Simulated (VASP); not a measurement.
# Fe (Fm-3m) in VASP: further runs

The runs below take Fe through single point, with r2SCAN.

Program: VASP 6.6.1. These are calculated values, not measurements. Logs are shortened: lines on timing, memory, paths and dates and some standing lists are left out, and cuts for length are marked.

### 1 The cell of the first run

It takes space group Fm-3m (No. 225, cubic). The conventional cell has a = 3.642 Å, b = 3.642 Å, c = 3.642 Å, α = 90.00°, β = 90.00°, γ = 90.00°. Within 3.4 Å of Fe (site symmetry m-3m) lie 12 Fe at 2.58 Å.

This isn't the form of Fe at room conditions, which is bcc.

### 2 Single point, r2SCAN

POSCAR

```
Fe
1.0
    0.0000000000      1.8210000000      1.8210000000
    1.8210000000      0.0000000000      1.8210000000
    3.6420000000      3.6420000000      0.0000000000
Fe
2
Direct
    0.0000000000      0.0000000000      0.0000000000
    0.0000000000      0.0000000000      0.5000000000
```

INCAR.step1

```
SYSTEM = Fe
PREC = Accurate ; ENCUT = 660
ISMEAR = -1 ; SIGMA = 0.05
LREAL = .False. ; LASPH = .True.
NELM = 120 ; NBANDS = 15
GGA = PE ; ALGO = Normal
EDIFF = 1E-5 ; LWAVE = .True.
LCHARG = .False. ; GGA_COMPAT = .False.
```

INCAR.step2

```
SYSTEM = Fe
PREC = Accurate ; ENCUT = 660
EDIFF = 1E-6 ; ISMEAR = -1
SIGMA = 0.05 ; LREAL = .False.
LASPH = .True. ; NELM = 120
ALGO = Normal ; ISIF = 2
LWAVE = .False. ; LCHARG = .True.
METAGGA = R2SCAN ; LMIXTAU = .True.
LELF = .True. ; LVHAR = .True.
NBANDS = 15 ; ISTART = 1
GGA_COMPAT = .False.
```

KPOINTS

```
Automatic mesh
0
Gamma
  14 14 7
  0 0 0
```

Potentials or basis: VASP PAW PBE potentials, release 64 (Fe).

On the command line:

```sh
cat potpaw_PBE.64/Fe/POTCAR > POTCAR
cp INCAR.step1 INCAR
mpirun -np 1 vasp_std > vasp.out
cp INCAR.step2 INCAR
mpirun -np 1 vasp_std > vasp.out
```

OUTCAR:

```text
SYSTEM = Fe
   PREC = Accurate
   ENCUT = 660
   EDIFF = 1E-6
   ISMEAR = -1
   LREAL = .False.
   LASPH = .True.
   NELM = 120
   ISIF = 2
   METAGGA = R2SCAN
   ISTART = 1

 ion  position               nearest neighbor table
   1  0.000  0.000  0.000-   2 2.58   2 2.58   2 2.58   2 2.58   2 2.58   2 2.58
   2  0.000  0.000  0.500-   1 2.58   1 2.58   1 2.58   1 2.58   1 2.58   1 2.58

  LATTYP: Found a trigonal (rhomboedric) cell.
 ALAT       =     4.4605208216
 COS(alpha) =     0.8333333333

  Lattice vectors:

 A1 = (   3.6420000000,   1.8210000000,  -1.8210000000)
 A2 = (   1.8210000000,   1.8210000000,  -3.6420000000)
 A3 = (   1.8210000000,   3.6420000000,  -1.8210000000)

Analysis of symmetry for initial positions (statically):
=====================================================================
 Subroutine PRICEL returns following result:

  LATTYP: Found a face centered cubic cell.
 ALAT       =     3.6420000000

  Lattice vectors:

 A1 = (   0.0000000000,   1.8210000000,   1.8210000000)
 A2 = (   1.8210000000,   0.0000000000,   1.8210000000)
 A3 = (   1.8210000000,   1.8210000000,   0.0000000000)

   2 primitive cells build up your supercell.

 Routine SETGRP: Setting up the symmetry group for a
 trigonal (rhombohedral) supercell.

 Subroutine GETGRP returns: Found 12 space group operations
 (whereof 12 operations were pure point group operations)
 out of a pool of 12 trial point group operations.

The static configuration has the point symmetry D_3d.

Analysis of symmetry for dynamics (positions and initial velocities):
=====================================================================
 Subroutine PRICEL returns following result:

  LATTYP: Found a face centered cubic cell.
 ALAT       =     3.6420000000

  Lattice vectors:

 A1 = (   0.0000000000,   1.8210000000,   1.8210000000)
 A2 = (   1.8210000000,   0.0000000000,   1.8210000000)
 A3 = (   1.8210000000,   1.8210000000,   0.0000000000)

   2 primitive cells build up your supercell.

 Routine SETGRP: Setting up the symmetry group for a
 trigonal (rhombohedral) supercell.

 Subroutine GETGRP returns: Found 12 space group operations
 (whereof 12 operations were pure point group operations)
 out of a pool of 12 trial point group operations.

The dynamic configuration has the point symmetry D_3d.

 Subroutine INISYM returns: Found 12 space group operations
 (whereof 12 operations are pure point group operations),
 and found     2 'primitive' translations

----------------------------------------------------------------------------------------

                                     Primitive cell

  volume of cell :      12.0770

  direct lattice vectors                    reciprocal lattice vectors
     0.000000000  1.821000000  1.821000000    -0.274574410  0.274574410  0.274574410
     1.821000000  0.000000000  1.821000000     0.274574410 -0.274574410  0.274574410
     1.821000000  1.821000000  0.000000000     0.274574410  0.274574410 -0.274574410

  length of vectors
     2.575282897  2.575282897  2.575282897     0.475576828  0.475576828  0.475576828

  position of ions in fractional coordinates (direct lattice)
     0.000000000  0.000000000  0.000000000

  ion indices of the primitive-cell ions
   primitive index   ion index
                 1           1

----------------------------------------------------------------------------------------

 KPOINTS: Automatic mesh

Automatic generation of k-mesh.
 Grid dimensions read from file:
 generate k-points for:   14   14    7

 Generating k-lattice:

  Cartesian coordinates                     Fractional coordinates (reciprocal lattice)
    -0.019612458  0.019612458  0.019612458     0.071428571  0.000000000  0.000000000
     0.019612458 -0.019612458  0.019612458     0.000000000  0.071428571  0.000000000
     0.019612458  0.019612458 -0.019612458     0.000000000  0.000000000  0.142857143

  Length of vectors
     0.033969773  0.033969773  0.033969773

  Shift w.r.t. Gamma in fractional coordinates (k-lattice)
     0.000000000  0.000000000  0.000000000

 -----------------------------------------------------------------------------
|                                                                             |
|           W    W    AA    RRRRR   N    N  II  N    N   GGGG   !!!           |
|           W    W   A  A   R    R  NN   N  II  NN   N  G    G  !!!           |
|           W    W  A    A  R    R  N N  N  II  N N  N  G       !!!           |
|           W WW W  AAAAAA  RRRRR   N  N N  II  N  N N  G  GGG   !            |
|           WW  WW  A    A  R   R   N   NN  II  N   NN  G    G                |
|           W    W  A    A  R    R  N    N  II  N    N   GGGG   !!!           |
|                                                                             |
|     Your reciprocal lattice and k-lattice belong to different lattice       |
|     classes:                                                                |
|                                                                             |
|        The reciprocal lattice is rhombohedral (trigonal),                   |
|        whereas your k-lattice is body-centered cubic.                       |
|                                                                             |
|     Results are often still useful ...                                      |
|                                                                             |
 -----------------------------------------------------------------------------

 Subroutine IBZKPT returns following result:
 ===========================================

 Found    144 irreducible k-points:

 Following reciprocal coordinates:
            Coordinates               Weight
  0.000000  0.000000  0.000000      1.000000
  0.071429  0.000000  0.000000      6.000000
  0.142857  0.000000  0.000000      6.000000
  0.214286  0.000000  0.000000      6.000000
  0.285714  0.000000  0.000000      6.000000
  0.357143  0.000000  0.000000      6.000000
[... 16 lines left out ...]
  0.214286  0.142857  0.000000     12.000000
  0.285714  0.142857  0.000000     12.000000
 [... further k-points ...]
   k-points           NKPTS =    144   k-points in BZ     NKDIM =    144   number of bands    NBANDS=     15
   number of dos      NEDOS =    301   number of ions     NIONS =      2
   total plane-waves  NPLWV =  27648
   dimension x,y,z NGX =    24 NGY =   24 NGZ =   48
   dimension x,y,z NGXF=    48 NGYF=   48 NGZF=   96
   ions per type =               2
   NGX,Y,Z   is equivalent  to a cutoff of  15.49, 15.49, 15.49 a.u.
   NGXF,Y,Z  is equivalent  to a cutoff of  30.99, 30.99, 30.99 a.u.
 SYSTEM =  Fe
   PREC   = accura    normal or accurate (medium, high low for compatibility)
   ISTART =      1    job   : 0-new  1-cont  2-samecut
   ICHARG =      0    charge: 1-file 2-atom 10-const
   ISPIN  =      1    spin polarized calculation?
   LNONCOLLINEAR =      F non collinear calculations
   LSORBIT =      F    spin-orbit coupling
   LASPH  =      T    aspherical Exc in radial PAW
   ENCUT  =  660.0 eV  48.51 Ry    6.96 a.u.   5.39  5.39 10.79*2*pi/ulx,y,z
   NELM   =    120;   NELMIN=  2; NELMDL=  0     # of ELM steps
   EDIFF  = 0.1E-05   stopping-criterion for ELM
   LREAL  =      F    real-space projection
   EDIFFG = 0.1E-04   stopping-criterion for IOM
   NSW    =      0    number of steps for IOM
   IBRION =     -1    ionic relax: 0-MD 1-quasi-New 2-CG
   NFREE  =      0    steps in history (QN), initial steepest desc. (CG)
   ISIF   =      2    stress and relaxation
   ISYM   =      2    0-nonsym 1-usesym 2-fastsym
   POTIM  = 0.5000    time-step for ionic-motion
   TEBEG  =    0.0;   TEEND  =   0.0 temperature during run
   PSTRESS=    0.0 pullay stress
   NELECT =      16.0000    total number of electrons
   NUPDOWN=      -1.0000    fix difference up-down
   EMIN   =  10.00;   EMAX   =-10.00  energy-range for DOS
   EFERMI =   0.00;   METHOD = LEGACY
   ISMEAR =    -1;   SIGMA  =   0.05  broadening in eV -4-tet -1-fermi 0-gaus
   EFERMI_NEDOS =   21; number of points for ismear=-14 and -15
   IALGO  =     38    algorithm
   IMIX   =      4    mixing-type and parameters
     AMIX     =   0.40;   BMIX     =  1.00
     AMIX_MAG =   1.60;   BMIX_MAG =  1.00
  volume/ion in A,a.u.               =      12.08        81.50
  Fermi-wavevector in a.u.,A,eV,Ry     =   1.427091  2.696810 27.709457  2.036588
  Thomas-Fermi vector in A             =   2.547298
   LORBIT       =      0    0 simple, 1 ext, 2 COOP (PROOUT), +10 PAW based schemes
   METAGGA = R2SCAN    functional components
   LHFCALC =     F    Hartree Fock is set to
   AEXX    =    0.0000 exact exchange contribution
   IVDW    =     0    specifies the selected vdW correction
   LEPSILON=     F    determine dielectric tensor
   LRPA    =     F    only Hartree local field effects (RPA)
 non-spin polarized calculation
  energy-cutoff  :      660.00
  volume of cell :       24.15
 maximum number of plane-waves:       960
 NGX is ok and might be reduce to    24

 number of electron      16.0000001 magnetization

 Free energy of the ion-electron system (eV)
  ---------------------------------------------------
  ext. energy  EPLUGINS =         0.00000000
  ---------------------------------------------------
  free energy    TOTEN  =       -26.59542291 eV

  energy without entropy =      -26.55295935  energy(sigma->0) =      -26.57419113

 E-fermi :   4.9242     XC(G=0): -13.9221

 val. band max:        4.9218503387   @ k =   0.4286   0.2857   0.0000
 cond. band min:       4.9251401897   @ k =   0.5000   0.4286   0.1429
 fundamental gap:      0.0032898511
 Fermi energy:         4.9241502877

 k-point     1 :       0.0000    0.0000    0.0000
  band No.  band energies     occupation
      1      -3.4161      2.00000
      2       0.7869      2.00000
      3       3.5532      2.00000
      4       3.5532      2.00000
      5       3.6378      2.00000
      6       3.6378      2.00000
      7       3.6378      2.00000
      8       4.8573      1.58412
      9       4.8573      1.58412
     10       5.0591      0.12606
     11       5.7334      0.00000
     12       5.7334      0.00000
     13      12.0645      0.00000
     14      26.4814      0.00000
[... 401 lines left out ...]
      2       1.4557      2.00000
      3       2.4982      2.00000
      4       2.8075      2.00000
      5       3.1063      2.00000
      6       3.8148      2.00000
      7       4.1833      2.00000
      8       4.6283      1.99463
      9       4.8594      1.57012
     10       5.2739      0.00183
     11       5.2769      0.00172
     12       7.3659      0.00000
     13      16.6743      0.00000
     14      19.8071      0.00000
     15      21.0318      0.00000

 [... further k-points ...]

------------------------ aborting loop because EDIFF is reached ----------------------------------------

  FORCE on cell =-STRESS in cart. coord.  units (eV):
  Direction    XX          YY          ZZ          XY          YZ          ZX
  --------------------------------------------------------------------------------------
  -------------------------------------------------------------------------------------
  Total       -5.8836021     -5.8836021     -5.8836021      0.0000096     -0.0000096     -0.0000096
  in kB     -390.2689956   -390.2689956   -390.2689956      0.0006389     -0.0006389     -0.0006389
  external PRESSURE =    -390.2689956 kB  Pullay stress =       0.0000000 kB

 VOLUME and BASIS-vectors are now :
 -----------------------------------------------------------------------------
  energy-cutoff  :      660.00
  volume of cell :       24.15
      direct lattice vectors                 reciprocal lattice vectors
     0.000000000  1.821000000  1.821000000    -0.274574410  0.274574410  0.274574410
     1.821000000  0.000000000  1.821000000     0.274574410 -0.274574410  0.274574410
     3.642000000  3.642000000  0.000000000     0.137287205  0.137287205 -0.137287205

 POSITION                                       TOTAL-FORCE (eV/Angst)
 -----------------------------------------------------------------------------------
      0.00000      0.00000      0.00000        -0.000000     -0.000000     -0.000000
      1.82100      1.82100      0.00000         0.000000      0.000000      0.000000
 -----------------------------------------------------------------------------------
    total drift:                                0.000000      0.000000     -0.000000

  FREE ENERGIE OF THE ION-ELECTRON SYSTEM (eV)
  ---------------------------------------------------
  free  energy   TOTEN  =       -26.5954229115 eV

  energy  without entropy=      -26.5529593486  energy(sigma->0) =      -26.57419113
```

Run time: 6.4 min. Hardware: 1 thread of Oxide Virtual Turin-like, shared host; peak memory 0.18 GiB.

Results:

| Quantity | Value |
| --- | --- |
| Free energy | -26.5954 eV |
| Pressure | -39.0 GPa |
| Band gap on the k mesh | zero (bands 8 and 9 overlap by 1.36 eV) |

Levels at points of the mesh, in eV from the Fermi level:
| k point | band 6 | band 7 | band 8 | band 9 | band 10 | band 11 |
| --- | --- | --- | --- | --- | --- | --- |
| (0.00, 0.00, 0.00) | -1.29 | -1.29 | -0.07 | -0.07 | 0.13 | 0.81 |
| (0.50, 0.00, 0.00) | 0.13 | 0.76 | 0.81 | 0.81 | 1.04 | 1.04 |

Caveat: the cell stands under tension; the PAW data sets were made with another functional, which shifts forces and pressure a little; the run has no spin polarisation.

### 3 Single point, r2SCAN, collinear spin, ferromagnetic start

POSCAR is that of step 2.

INCAR.step1

```
SYSTEM = Fe
PREC = Accurate
ENCUT = 660
ISMEAR = -1
SIGMA = 0.05
LREAL = .FALSE.
LASPH = .TRUE.
NELM = 200
ISPIN = 2
MAGMOM = 4 4
LMAXMIX = 4
NBANDS = 19
GGA = PE
ALGO = Normal
EDIFF = 1E-5
LWAVE = .TRUE.
LCHARG = .FALSE.
GGA_COMPAT = .FALSE.
```

INCAR.step2

```
SYSTEM = Fe
PREC = Accurate
ENCUT = 660
EDIFF = 1E-6
ISMEAR = -1
SIGMA = 0.05
LREAL = .FALSE.
LASPH = .TRUE.
NELM = 200
ALGO = Normal
ISIF = 2
LWAVE = .FALSE.
LCHARG = .FALSE.
ISPIN = 2
MAGMOM = 4 4
LORBIT = 11
LMAXMIX = 4
METAGGA = R2SCAN
LMIXTAU = .TRUE.
NBANDS = 19
ISTART = 1
GGA_COMPAT = .FALSE.
```

KPOINTS

```
Automatic mesh
0
G
  14 14 7
  0 0 0
```

Potentials or basis: VASP PAW PBE potentials, release 64 (Fe).

On the command line:

```sh
cat potpaw_PBE.64/Fe/POTCAR > POTCAR
cp INCAR.step1 INCAR
mpirun -np 1 vasp_std > vasp.out
cp INCAR.step2 INCAR
mpirun -np 1 vasp_std > vasp.out
```

Run time: 15 min. Hardware: 1 thread of Oxide Virtual Turin-like, shared host; peak memory 0.26 GiB.

It converged, with:

```
Free energy                                           : -28.5266 eV
Pressure                                              : -0.3 GPa
Net moment                                            : 5.56 μB per cell
Site moments                                          : Fe +2.83 μB
Valence electrons inside the program's atomic spheres : Fe 7.15
```

Levels at points of the mesh, in eV from the Fermi level:
Spin up:
| k point | band 7 | band 8 | band 9 | band 10 | band 11 | band 12 | band 13 | band 14 | band 15 | band 16 |
| --- | --- | --- | --- | --- | --- | --- | --- | --- | --- | --- |
| (0.00, 0.00, 0.00) | -3.45 | -2.56 | -2.56 | -1.60 | -1.60 | -0.43 | 5.51 | 20.99 | 22.42 | 23.88 |
| (0.50, 0.00, 0.00) | -1.60 | -1.60 | -1.30 | -1.30 | -0.43 | 2.26 | 5.51 | 8.86 | 14.16 | 14.16 |
Spin down:
```
           k point  band 3  band 4  band 5  band 6  band 7  band 8
(0.00, 0.00, 0.00)   -0.90    0.06    0.06    0.06    0.21    0.21
(0.50, 0.00, 0.00)   -2.64   -0.90    0.21    0.21    2.05    2.72
```

Caveat: the PAW data sets were made with another functional, which shifts forces and pressure a little.

The gap in the log of VASP goes by the Fermi energy; the results here count the filled bands.